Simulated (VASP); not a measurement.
A run of VASP 6.6.1:

File INCAR:

```
ALGO = Normal
EDIFF = 1E-8
ENCUT = 520
GGA = CA
ISIF = 2
ISMEAR = -1
LASPH = T
LCHARG = F
LEFG = T
LREAL = F
LWAVE = F
NBANDS = 12
NELM = 80
PREC = Accurate
SIGMA = 0.03
```

KPOINTS

```
k-points
0
Gamma
  16 16 16
```

POSCAR

```
Zr
1.0
   -1.8281000000      1.8100000000      1.8100000000
    1.8100000000     -1.8281000000      1.8100000000
    1.8100000000      1.8100000000     -1.8281000000
Zr
1
Direct
    0.0000000000      0.0000000000      0.0000000000
```

Potentials or basis: VASP PAW LDA potentials, release 64 (Zr_sv).

Command:

```sh
$ cat potpaw_LDA.64/Zr_sv/POTCAR > POTCAR
$ mpirun -np 1 vasp_std > vasp.out
```

Hardware: 1 thread of Intel(R) Xeon(R) 6975P-C (Granite Rapids) (shared host).

Problem. Estimate the wall time of this run.

Solution. Run time: 28 s on 1 thread of Intel(R) Xeon(R) 6975P-C (Granite Rapids) (shared host), peak memory 0.22 GiB. Counts: scf iterations 13, k points 417.
